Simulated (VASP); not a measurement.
Input of a VASP 6.6.1 run:

INCAR

```
SYSTEM = Mg32HO32
PREC     = Accurate       ! precision mode
ENCUT    = 520            ! plane-wave cutoff, eV
EDIFF    = 1E-6           ! SCF threshold, eV
ISMEAR   = -1             ! smearing method
SIGMA    = 0.05           ! smearing width, eV
LREAL    = Auto         
LASPH    = .True.         ! aspherical terms in the spheres
NELM     = 120            ! most SCF steps
ALGO     = Normal         ! electronic algorithm
ISIF     = 2              ! what is computed and relaxed
LWAVE    = .False.        ! write WAVECAR
LCHARG   = .False.        ! write CHGCAR
GGA      = PS             ! functional
NBANDS   = 166            ! bands
NELECT   = 256.0        
ISYM     = -1           
GGA_COMPAT= .False.
```

File KPOINTS:

```
explicit points
1
Reciprocal
  0.25000000   0.25000000   0.25000000 1
```

File POSCAR:

```
Mg32HO32
1.0
    8.4288080000      0.0000000000      0.0000000000
    0.0000000000      8.4288080000      0.0000000000
    0.0000000000      0.0000000000      8.4288080000
O Mg H
32 32 1
Direct
    0.2473830000      0.9980830000      0.9949110000
    0.2470920000      0.9969640000      0.4958440000
    0.2497630000      0.4981110000      0.9925680000
    0.2474980000      0.4967700000      0.4945330000
    0.7464470000      0.9969270000      0.9951660000
    0.7456400000      0.9962950000      0.4966790000
    0.7477750000      0.4967570000      0.9947720000
    0.7414330000      0.4965330000      0.5009220000
    0.9976940000      0.2477890000      0.9949120000
    0.9965620000      0.2475050000      0.4958560000
    0.9965450000      0.7468260000      0.9951480000
    0.9958820000      0.7460480000      0.4966700000
    0.4977220000      0.2501400000      0.9925830000
    0.4963680000      0.2479040000      0.4945450000
    0.4963710000      0.7481460000      0.9947640000
    0.4960860000      0.7418980000      0.5008330000
    0.9964980000      0.9969050000      0.2457870000
    0.9964490000      0.9968370000      0.7455260000
    0.9964740000      0.4971880000      0.2458290000
    0.0013860000      0.4972140000      0.7454980000
    0.4967860000      0.9968770000      0.2458110000
    0.4968220000      0.0017260000      0.7455030000
    0.4968230000      0.4972100000      0.2410540000
    0.4980570000      0.4984560000      0.7440790000
    0.2473890000      0.2477940000      0.2446170000
    0.2497590000      0.2501500000      0.7445900000
    0.2471100000      0.7468390000      0.2457300000
    0.2474800000      0.7481810000      0.7459260000
    0.7464480000      0.2475070000      0.2457550000
    0.7478030000      0.2478830000      0.7459460000
    0.7456410000      0.7460430000      0.2463770000
    0.7412570000      0.7416380000      0.7461020000
    0.9969230000      0.9973180000      0.9964510000
    0.9961400000      0.9965540000      0.4948670000
    0.9995240000      0.4973230000      0.9979960000
    0.9974600000      0.4969630000      0.4937050000
    0.4969370000      0.9998920000      0.9979710000
    0.4965480000      0.9978380000      0.4937060000
    0.4985620000      0.4989470000      0.0010690000
    0.2474400000      0.2478220000      0.9948910000
    0.2457740000      0.2461790000      0.4942870000
    0.2457880000      0.7483800000      0.9965210000
    0.2461380000      0.7473580000      0.4953110000
    0.7479920000      0.2461720000      0.9965410000
    0.7469440000      0.2465500000      0.4953450000
    0.7469470000      0.7473300000      0.9961520000
    0.7456570000      0.7460860000      0.4965910000
    0.2458610000      0.9973210000      0.2453760000
    0.2443470000      0.9998780000      0.7453600000
    0.2443700000      0.4973150000      0.2428440000
    0.2412600000      0.4989600000      0.7437180000
    0.7474100000      0.9965530000      0.2461530000
    0.7485510000      0.9978690000      0.7457320000
    0.7485590000      0.4969660000      0.2448710000
    0.7683030000      0.4904190000      0.7522250000
    0.9969210000      0.2462590000      0.2453810000
    0.9994990000      0.2447170000      0.7453740000
    0.9961480000      0.7478270000      0.2461420000
    0.9974900000      0.7489620000      0.7457180000
    0.4969170000      0.2447610000      0.2428530000
    0.4985600000      0.2416480000      0.7437310000
    0.4965660000      0.7489680000      0.2448670000
    0.4900340000      0.7685680000      0.7521580000
    0.4901270000      0.4905690000      0.4743660000
    0.5664310000      0.5664950000      0.6768690000
```

Potentials or basis: VASP PAW PBE potentials, release 64 (O, Mg, H).

Command:

```bash
$ cat potpaw_PBE.64/O/POTCAR potpaw_PBE.64/Mg/POTCAR potpaw_PBE.64/H/POTCAR > POTCAR
$ mpirun -np 1 vasp_std > vasp.out
```

(1) Estimate the largest force.

Results:

(1) 0.153 eV/Å.

Caveat: the cell carries a net charge on a neutralising background, which shifts energy and pressure; the PAW data sets were made with another functional, which shifts forces and pressure a little.

Run time: the PBEsol single point behind this (65 atoms in its input) needed 2.8 min (wall time) on one MPI rank of Intel Xeon 6975P-C (Granite Rapids). The host was shared with other jobs.
